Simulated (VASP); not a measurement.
# GaP in VASP: a series of runs

The runs below take GaP through single point, with PBE0, r2SCANh.

Program: VASP 6.6.1. These are calculated values, not measurements. Logs are shortened: lines on timing, memory, paths and dates and some standing lists are left out, and cuts for length are marked.

## (1) The cell of the first run

The cell holds a slab with vacuum, 2 atoms: a = 3.869 Å, b = 3.869 Å, c = 24.600 Å, α = 90.00°, β = 90.00°, γ = 120.00°.

## (2) Single point, PBE0

File POSCAR:

```
GaP
1.0
    3.8690426210      0.0000000000      0.0000000000
   -1.9345213105      3.3506891981      0.0000000000
    0.0000000000      0.0000000000     24.6000000000
Ga P
1 1
Direct
    0.3333333333      0.6666666667      0.3278016663
    0.6666666667      0.3333333333      0.3388650004
```

File INCAR.step1:

```
SYSTEM = GaP
PREC = Accurate
ENCUT = 400
EDIFF = 1E-5
ISMEAR = 0
SIGMA = 0.01
LREAL = .FALSE.
LASPH = .TRUE.
NELM = 120
ALGO = Normal
ISIF = 2
LWAVE = .TRUE.
LCHARG = .FALSE.
LDIPOL = .TRUE.
IDIPOL = 3
DIPOL = 0.5 0.5 0.333
GGA = PE
NBANDS = 16
GGA_COMPAT = .FALSE.
NELMDL = -8
```

File INCAR.step2:

```
SYSTEM = GaP
PREC = Accurate
ENCUT = 400
EDIFF = 1E-6
ISMEAR = 0
SIGMA = 0.01
LREAL = .FALSE.
LASPH = .TRUE.
NELM = 120
ALGO = Normal
ISIF = 2
LWAVE = .FALSE.
LCHARG = .FALSE.
LDIPOL = .TRUE.
IDIPOL = 3
DIPOL = 0.5 0.5 0.333
GGA = PE
LHFCALC = .TRUE.
AEXX = 0.25
PRECFOCK = Normal
ISTART = 1
NBANDS = 16
GGA_COMPAT = .FALSE.
```

File KPOINTS:

```
regular mesh
0
G
  6 6 1
  0 0 0
```

Potentials or basis: VASP PAW PBE potentials, release 64 (Ga_d, P).

The run is started by

```sh
$ cat potpaw_PBE.64/Ga_d/POTCAR potpaw_PBE.64/P/POTCAR > POTCAR
$ cp INCAR.step1 INCAR
$ mpirun -np 1 vasp_std > vasp.out
$ cp INCAR.step2 INCAR
$ mpirun -np 1 vasp_std > vasp.out
```

OUTCAR:

```text
SYSTEM = GaP
   PREC = Accurate
   ENCUT = 400
   EDIFF = 1E-6
   ISMEAR = 0
   LREAL = .FALSE.
   LASPH = .TRUE.
   NELM = 120
   ISIF = 2
   GGA = PE
   LHFCALC = .TRUE.
   AEXX = 0.25
   PRECFOCK = Normal
   ISTART = 1

 ion  position               nearest neighbor table
   1  0.333  0.667  0.328-   2 2.25   2 2.25   2 2.25
   2  0.667  0.333  0.339-   1 2.25   1 2.25   1 2.25

  LATTYP: Found a hexagonal cell.
 ALAT       =     3.8690426210
 C/A-ratio  =     6.3581620596

  Lattice vectors:

 A1 = (   3.8690426210,   0.0000000000,   0.0000000000)
 A2 = (  -1.9345213105,   3.3506891981,   0.0000000000)
 A3 = (   0.0000000000,   0.0000000000,  24.6000000000)

Analysis of symmetry for initial positions (statically):
=====================================================================
 Subroutine PRICEL returns:
 Original cell was already a primitive cell.

 Routine SETGRP: Setting up the symmetry group for a
 hexagonal supercell.

 Subroutine GETGRP returns: Found  6 space group operations
 (whereof  6 operations were pure point group operations)
 out of a pool of 24 trial point group operations.

The static configuration has the point symmetry C_3v.

Analysis of symmetry for dynamics (positions and initial velocities):
=====================================================================
 Subroutine PRICEL returns:
 Original cell was already a primitive cell.

 Routine SETGRP: Setting up the symmetry group for a
 hexagonal supercell.

 Subroutine GETGRP returns: Found  6 space group operations
 (whereof  6 operations were pure point group operations)
 out of a pool of 24 trial point group operations.

The dynamic configuration has the point symmetry C_3v.

 Subroutine INISYM returns: Found  6 space group operations
 (whereof  6 operations are pure point group operations),
 and found     1 'primitive' translations

----------------------------------------------------------------------------------------

                                     Primitive cell

  volume of cell :     318.9134

  direct lattice vectors                    reciprocal lattice vectors
     3.869042621  0.000000000  0.000000000     0.258461872  0.149223032  0.000000000
    -1.934521311  3.350689198  0.000000000     0.000000000  0.298446063  0.000000000
[... 79 lines left out ...]
   NUPDOWN=      -1.0000    fix difference up-down
   EMIN   =  10.00;   EMAX   =-10.00  energy-range for DOS
   EFERMI =   0.00;   METHOD = LEGACY
   ISMEAR =     0;   SIGMA  =   0.01  broadening in eV -4-tet -1-fermi 0-gaus
   EFERMI_NEDOS =   21; number of points for ismear=-14 and -15
   IALGO  =     38    algorithm
   IMIX   =      1    mixing-type and parameters
     AMIX     =   0.40;   BMIX     =  1.00
     AMIX_MAG =   1.60;   BMIX_MAG =  1.00
  volume/ion in A,a.u.               =     159.46      1076.07
  Fermi-wavevector in a.u.,A,eV,Ry     =   0.627974  1.186698  5.365470  0.394351
  Thomas-Fermi vector in A             =   1.689758
   LORBIT       =      0    0 simple, 1 ext, 2 COOP (PROOUT), +10 PAW based schemes
   GGA     = PE    functional components
   LHFCALC =     T    Hartree Fock is set to
   PRECFOCK=normal    Normal, Fast or Accurate (Low or Medium for compatibility)
   ENCUT4O =  -1.0   cutoff for four orbital integrals eV
   NKREDX  =     1    reduce k-point grid by
   NKREDY  =     1    reduce k-point grid by
   NKREDZ  =     1    reduce k-point grid by
   AEXX    =    0.2500 exact exchange contribution
   HFSCREEN=    0.0000 screening length (either q_TF or 0.3 A-1)
   HFSCREENC=   0.0000 screening length for correlation (either q_TF or 0.3 A-1)
   ENCUTFOCK=  -1.0 apply spherical cutoff to Coloumb kernel
   IVDW    =     0    specifies the selected vdW correction
   LEPSILON=     F    determine dielectric tensor
   LRPA    =     F    only Hartree local field effects (RPA)
 non-spin polarized calculation
 Gauss-broadening in eV      SIGMA  =   0.01
  energy-cutoff  :      400.00
  volume of cell :      318.91
 maximum number of plane-waves:      5865
 NGX is ok and might be reduce to    28
  NGX = 20; NGY = 20; NGZ =126

 number of electron      18.0000002 magnetization

 dipolmoment           0.000000      0.000000      0.040804 electrons x Angstroem

 Free energy of the ion-electron system (eV)
  ---------------------------------------------------
  ext. energy  EPLUGINS =         0.00000000
  ---------------------------------------------------
  free energy    TOTEN  =       -10.72387362 eV

  energy without entropy =      -10.72387362  energy(sigma->0) =      -10.72387362

 E-fermi :  -4.8791     XC(G=0):  -1.4315

 val. band max:       -4.9253922440   @ k =   0.3333   0.3333   0.0000
 cond. band min:      -1.5450605012   @ k =   0.0000   0.0000   0.0000
 fundamental gap:      3.3803317428
 Fermi energy:        -4.8791218695

 k-point     1 :       0.0000    0.0000    0.0000
  band No.  band energies     occupation
      1     -22.1164      2.00000
      2     -21.9768      2.00000
      3     -21.9768      2.00000
      4     -21.9318      2.00000
      5     -21.9318      2.00000
      6     -17.3663      2.00000
[... 110 lines left out ...]
      3     -21.9674      2.00000
      4     -21.9469      2.00000
      5     -21.9023      2.00000
      6     -15.0635      2.00000
[... 8 lines left out ...]
     15       4.9690      0.00000
     16       5.2371      0.00000

------------------------ aborting loop because EDIFF is reached ----------------------------------------

 vacuum level on the upper side and lower side of the slab       (xc-potential included)         0.224        -0.383

  FORCE on cell =-STRESS in cart. coord.  units (eV):
  Direction    XX          YY          ZZ          XY          YZ          ZX
  --------------------------------------------------------------------------------------
  -------------------------------------------------------------------------------------
  Total        0.0758506      0.0758506     -0.0586305     -0.0000000     -0.0000000      0.0000000
  in kB        0.3810632      0.3810632     -0.2945516     -0.0000000     -0.0000000      0.0000000
  external PRESSURE =       0.1558583 kB  Pullay stress =       0.0000000 kB

 VOLUME and BASIS-vectors are now :
 -----------------------------------------------------------------------------
  energy-cutoff  :      400.00
  volume of cell :      318.91
      direct lattice vectors                 reciprocal lattice vectors
     3.869042621  0.000000000  0.000000000     0.258461872  0.149223032  0.000000000
    -1.934521311  3.350689198  0.000000000     0.000000000  0.298446063  0.000000000
     0.000000000  0.000000000 24.600000000     0.000000000  0.000000000  0.040650407

 POSITION                                       TOTAL-FORCE (eV/Angst)
 -----------------------------------------------------------------------------------
     -0.00000      2.23379      8.06392        -0.000000      0.000000      0.007953
      1.93452      1.11690      8.33608         0.000000      0.000000     -0.007953
 -----------------------------------------------------------------------------------
    total drift:                                0.000023     -0.000012      0.002354

  FREE ENERGIE OF THE ION-ELECTRON SYSTEM (eV)
  ---------------------------------------------------
  free  energy   TOTEN  =       -10.7238736160 eV

  energy  without entropy=      -10.7238736160  energy(sigma->0) =      -10.72387362

 vacuum level on the upper side and lower side of the slab         1.455         0.828
```

OUTCAR.step1:

```text
SYSTEM = GaP
   PREC = Accurate
   ENCUT = 400
   EDIFF = 1E-5
   ISMEAR = 0
   LREAL = .FALSE.
   LASPH = .TRUE.
[... 343 lines left out ...]
     -0.00000      2.23379      8.06392        -0.000000      0.000000     -0.125128
      1.93452      1.11690      8.33608         0.000000     -0.000000      0.125128
 -----------------------------------------------------------------------------------
    total drift:                               -0.000001      0.000002      0.001402

  FREE ENERGIE OF THE ION-ELECTRON SYSTEM (eV)
  ---------------------------------------------------
  free  energy   TOTEN  =        -8.2374400674 eV

  energy  without entropy=       -8.2374400674  energy(sigma->0) =       -8.23744007

 vacuum level on the upper side and lower side of the slab         1.500         0.934
```

OSZICAR.step1:

```text
N       E                     dE             d eps       ncg     rms          rms(c)
DAV:   1     0.708965500006E+02    0.70897E+02   -0.63246E+03   280   0.663E+02
DAV:   2    -0.196714471075E+01   -0.72864E+02   -0.70767E+02   272   0.164E+02
DAV:   3    -0.844594476469E+01   -0.64788E+01   -0.64409E+01   288   0.497E+01
[... 15 lines left out ...]
DAV:  19    -0.823721316631E+01   -0.13092E-03   -0.19995E-05   224   0.212E-02    0.444E-03
DAV:  20    -0.823735466879E+01   -0.14150E-03   -0.84719E-06   224   0.164E-02    0.471E-03
DAV:  21    -0.823741391463E+01   -0.59246E-04   -0.44801E-06   224   0.785E-03    0.122E-03
DAV:  22    -0.823743152235E+01   -0.17608E-04   -0.82973E-07   232   0.435E-03    0.120E-03
DAV:  23    -0.823744006742E+01   -0.85451E-05   -0.44457E-07   224   0.258E-03
   1 F= -.82374401E+01 E0= -.82374401E+01  d E =-.185279E-11
```

Wall time 14 min (1 thread of Oxide Virtual Turin-like, shared host); peak memory 0.33 GiB.

What came out:

* Free energy: -10.7239 eV
* Largest force: 0.008 eV/Å
* Band gap on the k mesh: 3.38 eV (least direct gap 3.77 eV)

Forces in eV/Å, atoms in the order of the input:
```
Ga   0.000  0.000  0.008
P    0.000  0.000 -0.008
```

Caveat: the PAW data sets were made with another functional, which shifts forces and pressure a little.

## (3) Single point, r2SCANh

POSCAR is that of step 2.

File INCAR.step1:

```
PREC = Accurate ; ENCUT = 440
EDIFF = 1E-5 ; ISMEAR = 0
SIGMA = 0.01 ; LREAL = False
LASPH = True ; NELM = 120
ALGO = Normal ; ISIF = 2
LWAVE = True ; LCHARG = False
LDIPOL = True ; IDIPOL = 3
DIPOL = 0.5 0.5 0.333 ; GGA = PE
NBANDS = 16 ; GGA_COMPAT = False
NELMDL = -8
```

File INCAR.step2:

```
PREC = Accurate ; ENCUT = 440
EDIFF = 1E-6 ; ISMEAR = 0
SIGMA = 0.01 ; LREAL = False
LASPH = True ; NELM = 120
ALGO = Normal ; ISIF = 2
LWAVE = False ; LCHARG = False
LDIPOL = True ; IDIPOL = 3
DIPOL = 0.5 0.5 0.333 ; METAGGA = R2SCAN
LHFCALC = True ; AEXX = 0.1
LMIXTAU = True ; PRECFOCK = Normal
ISTART = 1 ; NBANDS = 16
GGA_COMPAT = False
```

File KPOINTS:

```
Automatic mesh
0
Gamma
  6 6 1
```

Potentials or basis: VASP PAW PBE potentials, release 64 (Ga_d, P).

The run is started by

```sh
$ cat potpaw_PBE.64/Ga_d/POTCAR potpaw_PBE.64/P/POTCAR > POTCAR
$ cp INCAR.step1 INCAR
$ mpirun -np 1 vasp_std > vasp.out
$ cp INCAR.step2 INCAR
$ mpirun -np 1 vasp_std > vasp.out
```

OUTCAR:

```text
PREC = Accurate
   ENCUT = 440
   EDIFF = 1E-6
   ISMEAR = 0
   LREAL = False
   LASPH = True
   NELM = 120
   ISIF = 2
   METAGGA = R2SCAN
   LHFCALC = True
   AEXX = 0.1
   PRECFOCK = Normal
   ISTART = 1

 ion  position               nearest neighbor table
   1  0.333  0.667  0.328-   2 2.25   2 2.25   2 2.25
   2  0.667  0.333  0.339-   1 2.25   1 2.25   1 2.25

  LATTYP: Found a hexagonal cell.
 ALAT       =     3.8690426210
 C/A-ratio  =     6.3581620596

  Lattice vectors:

 A1 = (   3.8690426210,   0.0000000000,   0.0000000000)
[... 314 lines left out ...]
  FORCE on cell =-STRESS in cart. coord.  units (eV):
  Direction    XX          YY          ZZ          XY          YZ          ZX
  --------------------------------------------------------------------------------------
  -------------------------------------------------------------------------------------
  Total       -0.1672554     -0.1672554     -0.0628928     -0.0000000      0.0000000      0.0000000
  in kB       -0.8402682     -0.8402682     -0.3159648     -0.0000000      0.0000000      0.0000000
  external PRESSURE =      -0.6655004 kB  Pullay stress =       0.0000000 kB

 VOLUME and BASIS-vectors are now :
 -----------------------------------------------------------------------------
  energy-cutoff  :      440.00
  volume of cell :      318.91
      direct lattice vectors                 reciprocal lattice vectors
     3.869042621  0.000000000  0.000000000     0.258461872  0.149223032  0.000000000
    -1.934521311  3.350689198  0.000000000     0.000000000  0.298446063  0.000000000
     0.000000000  0.000000000 24.600000000     0.000000000  0.000000000  0.040650407

 POSITION                                       TOTAL-FORCE (eV/Angst)
 -----------------------------------------------------------------------------------
     -0.00000      2.23379      8.06392        -0.000000      0.000000      0.025720
      1.93452      1.11690      8.33608         0.000000     -0.000000     -0.025720
 -----------------------------------------------------------------------------------
    total drift:                               -0.000005      0.000003     -0.002236

  FREE ENERGIE OF THE ION-ELECTRON SYSTEM (eV)
  ---------------------------------------------------
  free  energy   TOTEN  =       -20.2654707736 eV

  energy  without entropy=      -20.2654707736  energy(sigma->0) =      -20.26547077

 vacuum level on the upper side and lower side of the slab         1.524         0.907
```

OUTCAR.step1:

```text
PREC = Accurate
   ENCUT = 440
   EDIFF = 1E-5
   ISMEAR = 0
   LREAL = False
   LASPH = True
   NELM = 120
   ISIF = 2
   GGA = PE
   NELMDL = -8

[... 339 lines left out ...]
      1.93452      1.11690      8.33608         0.000000      0.000000      0.125944
 -----------------------------------------------------------------------------------
    total drift:                               -0.000001      0.000001     -0.000249

  FREE ENERGIE OF THE ION-ELECTRON SYSTEM (eV)
  ---------------------------------------------------
  free  energy   TOTEN  =        -8.2376372548 eV

  energy  without entropy=       -8.2376372548  energy(sigma->0) =       -8.23763725

 vacuum level on the upper side and lower side of the slab         1.503         0.937
```

Wall time 35 min (1 thread of Oxide Virtual Turin-like, shared host); peak memory 0.39 GiB.

Results:

| Item | Value |
| --- | --- |
| Free energy | -20.2655 eV |
| Largest force | 0.026 eV/Å |
| Band gap on the k mesh | 2.75 eV (least direct gap 3.09 eV) |

Forces in eV/Å, atoms in the order of the input:
```
Ga   0.000  0.000  0.026
P    0.000  0.000 -0.026
```

Caveat: the PAW data sets were made with another functional, which shifts forces and pressure a little.
